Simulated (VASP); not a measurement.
# H3CCl in VASP: single point with PBE+D3(BJ)

Aim: the single point of H3CCl with PBE+D3(BJ).

Everything below comes from runs of VASP 6.6.1. Logs are shortened: lines on timing, memory, paths and dates and some standing lists are left out, and cuts for length are marked.

## 1. The cell of the first run

The cell holds a disordered packing, 40 atoms: a = 9.029 Å, b = 9.029 Å, c = 9.029 Å, α = 90.00°, β = 90.00°, γ = 90.00°.

## 2. Single point, PBE+D3(BJ)

File INCAR:

```
SYSTEM = H3CCl
PREC     = Accurate       ! precision mode
ENCUT    = 520            ! plane-wave cutoff, eV
EDIFF    = 1E-6           ! SCF threshold, eV
ISMEAR   = -1             ! smearing method
SIGMA    = 0.05           ! smearing width, eV
LREAL    = Auto         
LASPH    = .TRUE.         ! aspherical terms in the spheres
NELM     = 120            ! most SCF steps
ALGO     = Normal         ! electronic algorithm
ISIF     = 2              ! what is computed and relaxed
LWAVE    = .FALSE.        ! write WAVECAR
LCHARG   = .TRUE.         ! write CHGCAR
GGA      = PE             ! functional
IVDW     = 12             ! dispersion correction
LELF     = .TRUE.         ! ELF
LVHAR    = .TRUE.       
NBANDS   = 82             ! bands
GGA_COMPAT= .FALSE.
```

File KPOINTS:

```
Automatic mesh
0
G
  1 1 1
  0 0 0
```

File POSCAR:

```
H3CCl
1.0
    9.0287150000      0.0000000000      0.0000000000
    0.0000000000      9.0287150000      0.0000000000
    0.0000000000      0.0000000000      9.0287150000
C Cl H
8 8 24
Direct
    0.6527396202      0.2185139303      0.3340674725
    0.9627948163      0.9034065202      0.8115551327
    0.8054302301      0.8466431823      0.4428094142
    0.2486954124      0.2301988710      1.0351639187
    0.8374281390      0.3512902999      0.8267621694
    0.4362636322      0.6147386422      0.6741490899
    0.1914115132      0.6402793753      0.2675685300
    0.5075694603      0.7772756145      0.0530418781
    0.5635131910      0.1694371790      0.4936582891
    0.8981787552      0.9536794549      0.9897975515
    0.9900855216      0.9318491059      0.4147323290
    0.3003528188      0.3481226287      0.8866156480
    0.8481605633      0.4879985690      0.9744686813
    0.4820065757      0.7990948878      0.5942816890
    0.2465910154      0.4588471338      0.3231024570
    0.4920412262      0.8271719730      0.2369440170
    0.7641508232      0.1766918105      0.3410341339
    0.5940712493      0.1735462909      0.2363459252
    0.6560955795      0.3415325437      0.3276989029
    0.9964430154      0.7828356527      0.8283570807
    0.8827945062      0.9264884316      0.7249536617
    1.0482222553      0.9809037056      0.7935570012
    0.7468393897      0.9186467842      0.5128858315
    0.7587126186      0.8260976230      0.3316418782
    0.8408505529      0.7382113623      0.4928386819
    0.2686761073      0.1073796216      1.0118051129
    0.3197243462      0.2532143278      1.1280010500
    0.1318460047      0.2635147970      1.0596413775
    0.9069729192      0.2638249186      0.8577300313
    0.7255185262      0.3019034270      0.8288665663
    0.8507079911      0.4127165383      0.7164142406
    0.4663011292      0.6312415443      0.7919399383
    0.3173873580      0.5907263658      0.6700732053
    0.5130519681      0.5301640377      0.6319836211
    0.2493931861      0.7208113225      0.3345437308
    0.2341086190      0.6528171506      0.1539200207
    0.0766665024      0.6553091996      0.2797851078
    0.4529880498      0.8572205458     -0.0334266836
    0.6284282979      0.7812075140      0.0198034826
    0.4652157035      0.6641476666      0.0311118470
```

Potentials or basis: VASP PAW PBE potentials, release 64 (C, Cl, H).

The run is started by

```console
$ cat potpaw_PBE.64/C/POTCAR potpaw_PBE.64/Cl/POTCAR potpaw_PBE.64/H/POTCAR > POTCAR
$ mpirun -np 1 vasp_gam > vasp.out
```

OUTCAR:

```text
SYSTEM = H3CCl
   PREC = Accurate
   ENCUT = 520
   EDIFF = 1E-6
   ISMEAR = -1
   LREAL = Auto
   LASPH = .TRUE.
   NELM = 120
   ISIF = 2
   GGA = PE
   IVDW = 12
 IVDW          = 12

 ion  position               nearest neighbor table
   1  0.653  0.219  0.334-  17 1.08  18 1.11  19 1.11   9 1.71
   2  0.963  0.903  0.812-  22 1.05  21 1.08  20 1.14  10 1.77
   3  0.805  0.847  0.443-  23 1.05  24 1.10  25 1.12  11 1.85
   4  0.249  0.230  0.035-  27 1.08  28 1.12  26 1.14  12 1.77
   5  0.837  0.351  0.827-  29 1.05  30 1.10  31 1.15  13 1.82
   6  0.436  0.615  0.674-  33 1.10  34 1.10  32 1.11  14 1.86
   7  0.191  0.640  0.268-  37 1.05  35 1.08  36 1.10  15 1.78
   8  0.508  0.777  0.053-  40 1.11  39 1.13  38 1.17  16 1.73
   9  0.564  0.169  0.494-   1 1.71
  10  0.898  0.954  0.990-   2 1.77
  11  0.990  0.932  0.415-   3 1.85
  12  0.300  0.348  0.887-   4 1.77
  13  0.848  0.488  0.974-   5 1.82
  14  0.482  0.799  0.594-   6 1.86
[... 24 lines left out ...]
  39  0.628  0.781  0.020-   8 1.13
  40  0.465  0.664  0.031-   8 1.11

  LATTYP: Found a simple cubic cell.
 ALAT       =     9.0287150000

  Lattice vectors:

 A1 = (   9.0287150000,   0.0000000000,   0.0000000000)
 A2 = (   0.0000000000,   9.0287150000,   0.0000000000)
 A3 = (   0.0000000000,   0.0000000000,   9.0287150000)

Analysis of symmetry for initial positions (statically):
=====================================================================
 Subroutine PRICEL returns:
 Original cell was already a primitive cell.

 Routine SETGRP: Setting up the symmetry group for a
 simple cubic supercell.

 Subroutine GETGRP returns: Found  1 space group operations
 (whereof  1 operations were pure point group operations)
 out of a pool of 48 trial point group operations.

The static configuration has the point symmetry C_1 .

Analysis of symmetry for dynamics (positions and initial velocities):
=====================================================================
 Subroutine PRICEL returns:
 Original cell was already a primitive cell.

 Routine SETGRP: Setting up the symmetry group for a
 simple cubic supercell.

 Subroutine GETGRP returns: Found  1 space group operations
 (whereof  1 operations were pure point group operations)
 out of a pool of 48 trial point group operations.

The dynamic configuration has the point symmetry C_1 .

 Subroutine INISYM returns: Found  1 space group operations
 (whereof  1 operations are pure point group operations),
 and found     1 'primitive' translations

----------------------------------------------------------------------------------------

                                     Primitive cell

  volume of cell :     736.0000

  direct lattice vectors                    reciprocal lattice vectors
     9.028715000  0.000000000  0.000000000     0.110757732  0.000000000  0.000000000
     0.000000000  9.028715000  0.000000000     0.000000000  0.110757732  0.000000000
     0.000000000  0.000000000  9.028715000     0.000000000  0.000000000  0.110757732

  length of vectors
     9.028715000  9.028715000  9.028715000     0.110757732  0.110757732  0.110757732

  position of ions in fractional coordinates (direct lattice)
     0.652739620  0.218513930  0.334067473
     0.962794816  0.903406520  0.811555133
     0.805430230  0.846643182  0.442809414
     0.248695412  0.230198871  0.035163919
     0.837428139  0.351290300  0.826762169
     0.436263632  0.614738642  0.674149090
[... 32 lines left out ...]
     0.628428298  0.781207514  0.019803483
     0.465215704  0.664147667  0.031111847

  ion indices of the primitive-cell ions
   primitive index   ion index
                 1           1
                 2           2
                 3           3
                 4           4
                 5           5
                 6           6
[... 32 lines left out ...]
                39          39
                40          40

----------------------------------------------------------------------------------------

 KPOINTS: Automatic mesh

Automatic generation of k-mesh.
 Grid dimensions read from file:
 generate k-points for:    1    1    1

 Generating k-lattice:

  Cartesian coordinates                     Fractional coordinates (reciprocal lattice)
     0.110757732  0.000000000  0.000000000     1.000000000  0.000000000  0.000000000
     0.000000000  0.110757732  0.000000000     0.000000000  1.000000000  0.000000000
     0.000000000  0.000000000  0.110757732     0.000000000  0.000000000  1.000000000

  Length of vectors
     0.110757732  0.110757732  0.110757732

  Shift w.r.t. Gamma in fractional coordinates (k-lattice)
     0.000000000  0.000000000  0.000000000

 Subroutine IBZKPT returns following result:
 ===========================================

 Found      1 irreducible k-points:

 Following reciprocal coordinates:
            Coordinates               Weight
  0.000000  0.000000  0.000000      1.000000
   k-points           NKPTS =      1   k-points in BZ     NKDIM =      1   number of bands    NBANDS=     82
   number of dos      NEDOS =    301   number of ions     NIONS =     40
   total plane-waves  NPLWV = 343000
   dimension x,y,z NGX =    70 NGY =   70 NGZ =   70
   dimension x,y,z NGXF=   140 NGYF=  140 NGZF=  140
   ions per type =               8   8  24
   NGX,Y,Z   is equivalent  to a cutoff of  12.89, 12.89, 12.89 a.u.
   NGXF,Y,Z  is equivalent  to a cutoff of  25.78, 25.78, 25.78 a.u.
 SYSTEM =  H3CCl
   PREC   = accura    normal or accurate (medium, high low for compatibility)
   ISTART =      0    job   : 0-new  1-cont  2-samecut
   ICHARG =      2    charge: 1-file 2-atom 10-const
   ISPIN  =      1    spin polarized calculation?
   LNONCOLLINEAR =      F non collinear calculations
   LSORBIT =      F    spin-orbit coupling
   LASPH  =      T    aspherical Exc in radial PAW
   ENCUT  =  520.0 eV  38.22 Ry    6.18 a.u.  16.79 16.79 16.79*2*pi/ulx,y,z
   NELM   =    120;   NELMIN=  2; NELMDL= -5     # of ELM steps
   EDIFF  = 0.1E-05   stopping-criterion for ELM
   LREAL  =      T    real-space projection
   EDIFFG = 0.1E-04   stopping-criterion for IOM
   NSW    =      0    number of steps for IOM
   IBRION =     -1    ionic relax: 0-MD 1-quasi-New 2-CG
   NFREE  =      0    steps in history (QN), initial steepest desc. (CG)
   ISIF   =      2    stress and relaxation
   ISYM   =      2    0-nonsym 1-usesym 2-fastsym
   POTIM  = 0.5000    time-step for ionic-motion
   TEBEG  =    0.0;   TEEND  =   0.0 temperature during run
   PSTRESS=    0.0 pullay stress
   NELECT =     112.0000    total number of electrons
   NUPDOWN=      -1.0000    fix difference up-down
   EMIN   =  10.00;   EMAX   =-10.00  energy-range for DOS
   EFERMI =   0.00;   METHOD = LEGACY
   ISMEAR =    -1;   SIGMA  =   0.05  broadening in eV -4-tet -1-fermi 0-gaus
   EFERMI_NEDOS =   21; number of points for ismear=-14 and -15
   IALGO  =     38    algorithm
   IMIX   =      4    mixing-type and parameters
     AMIX     =   0.40;   BMIX     =  1.00
     AMIX_MAG =   1.60;   BMIX_MAG =  1.00
  volume/ion in A,a.u.               =      18.40       124.17
  Fermi-wavevector in a.u.,A,eV,Ry     =   0.874020  1.651659 10.393649  0.763912
  Thomas-Fermi vector in A             =   1.993493
   LORBIT       =      0    0 simple, 1 ext, 2 COOP (PROOUT), +10 PAW based schemes
   GGA     = PE    functional components
   LHFCALC =     F    Hartree Fock is set to
   AEXX    =    0.0000 exact exchange contribution
   IVDW    =    12    specifies the selected vdW correction
   LEPSILON=     F    determine dielectric tensor
   LRPA    =     F    only Hartree local field effects (RPA)
 non-spin polarized calculation
  energy-cutoff  :      520.00
  volume of cell :      736.00
 maximum number of plane-waves:      9919
 NGX is ok and might be reduce to    70

 number of electron     112.0000000 magnetization

 Free energy of the ion-electron system (eV)
  ---------------------------------------------------
  ext. energy  EPLUGINS =         0.00000000
  ---------------------------------------------------
  free energy    TOTEN  =      -178.53316868 eV

  energy without entropy =     -178.53316868  energy(sigma->0) =     -178.53316868

 E-fermi :  -2.1682     XC(G=0):  -5.8544

 val. band max:       -3.4141267907   @ k =   0.0000   0.0000   0.0000
 cond. band min:       1.7557320702   @ k =   0.0000   0.0000   0.0000
 fundamental gap:      5.1698588609
 Fermi energy:        -2.1682499765

 k-point     1 :       0.0000    0.0000    0.0000
  band No.  band energies     occupation
      1     -18.5686      2.00000
      2     -18.4686      2.00000
      3     -18.2944      2.00000
      4     -18.1234      2.00000
      5     -18.0014      2.00000
      6     -17.8712      2.00000
[... 60 lines left out ...]
     67       3.6257      0.00000
     68       3.7365      0.00000
 [bands above 68 left out]

------------------------ aborting loop because EDIFF is reached ----------------------------------------

 Edisp (eV)   -1.72208

 E8    (eV) :    -0.4517

  FORCE on cell =-STRESS in cart. coord.  units (eV):
  Direction    XX          YY          ZZ          XY          YZ          ZX
  --------------------------------------------------------------------------------------
  -------------------------------------------------------------------------------------
  Total       2.80187    -7.03231     1.19478     1.27020     3.17998    -3.27861
  in kB       6.09932   -15.30843     2.60087     2.76506     6.92240    -7.13710
  external pressure =       -2.20 kB  Pullay stress =        0.00 kB

 VOLUME and BASIS-vectors are now :
 -----------------------------------------------------------------------------
  energy-cutoff  :      520.00
  volume of cell :      736.00
      direct lattice vectors                 reciprocal lattice vectors
     9.028715000  0.000000000  0.000000000     0.110757732  0.000000000  0.000000000
     0.000000000  9.028715000  0.000000000     0.000000000  0.110757732  0.000000000
     0.000000000  0.000000000  9.028715000     0.000000000  0.000000000  0.110757732

 POSITION                                       TOTAL-FORCE (eV/Angst)
 -----------------------------------------------------------------------------------
      5.89340      1.97290      3.01620         0.173419      1.151105     -1.414680
      8.69280      8.15660      7.32730        -0.156941     -1.556679      0.712513
      7.27200      7.64410      3.99800         2.549817     -1.866106     -1.148029
      2.24540      2.07840      0.31749        -0.600540     -1.061798     -0.116774
      7.56090      3.17170      7.46460        -1.942625      1.888008     -0.866968
      3.93890      5.55030      6.08670         0.887579      1.002349      1.122900
[... 32 lines left out ...]
      5.67390      7.05330      0.17880        -0.875242     -0.206280      0.380715
      4.20030      5.99640      0.28090         0.065627      0.322328      0.312824
 -----------------------------------------------------------------------------------
    total drift:                               -0.001963      0.012843     -0.012122

  FREE ENERGIE OF THE ION-ELECTRON SYSTEM (eV)
  ---------------------------------------------------
  free  energy   TOTEN  =      -180.2552462735 eV

  energy  without entropy=     -180.2552462734  energy(sigma->0) =     -180.25524627
```

It took 3.3 min on 1 thread of Intel Xeon (Emerald Rapids), shared host; peak memory 0.66 GiB.

Results:

* Free energy: -180.2552 eV
* Pressure: -0.2 GPa
* Largest force: 3.362 eV/Å
* Band gap on the k mesh: 5.17 eV
* Dispersion energy per atom: -0.043 eV

Forces on the atoms (eV/Å):
```
C    0.173  1.151 -1.415
C   -0.157 -1.557  0.713
C    2.550 -1.866 -1.148
C   -0.601 -1.062 -0.117
C   -1.943  1.888 -0.867
C    0.888  1.002  1.123
C    1.752 -0.207 -0.595
C    0.733  0.530 -3.027
Cl  -1.023 -0.436  1.567
Cl  -0.658  0.297  0.671
Cl  -0.521  0.172 -0.033
Cl   0.299 -0.109 -0.299
Cl  -0.027 -0.245 -0.357
Cl  -0.547 -1.052  0.363
Cl  -0.097 -0.020  0.403
Cl  -0.150  0.479  0.442
H    0.636 -0.225 -0.262
H    0.225  0.083  0.264
H   -0.008 -0.495 -0.144
H   -0.183  1.313 -0.873
H   -0.560 -0.430  0.006
H    1.602  0.372 -0.428
H   -0.932  0.689  0.747
H   -0.033  0.322  0.526
H   -0.837  0.769 -0.082
H   -0.629  1.284 -0.267
H    0.211  0.422  0.497
H    0.713 -0.732  0.081
H    1.612 -1.005 -0.087
H    0.016  0.395  0.003
H    0.342 -1.026  1.306
H   -0.196 -0.201 -0.372
H    0.198  0.037 -0.563
H   -0.465  0.147 -0.433
H    0.112  0.103  0.392
H   -0.559  0.056  0.105
H   -1.522 -0.048 -0.102
H    0.397 -0.911  1.566
H   -0.875 -0.206  0.381
H    0.066  0.322  0.313
```

Caveat: the k points lie up to 0.70 Å⁻¹ apart; the atoms stand as in a frame of molecular dynamics.
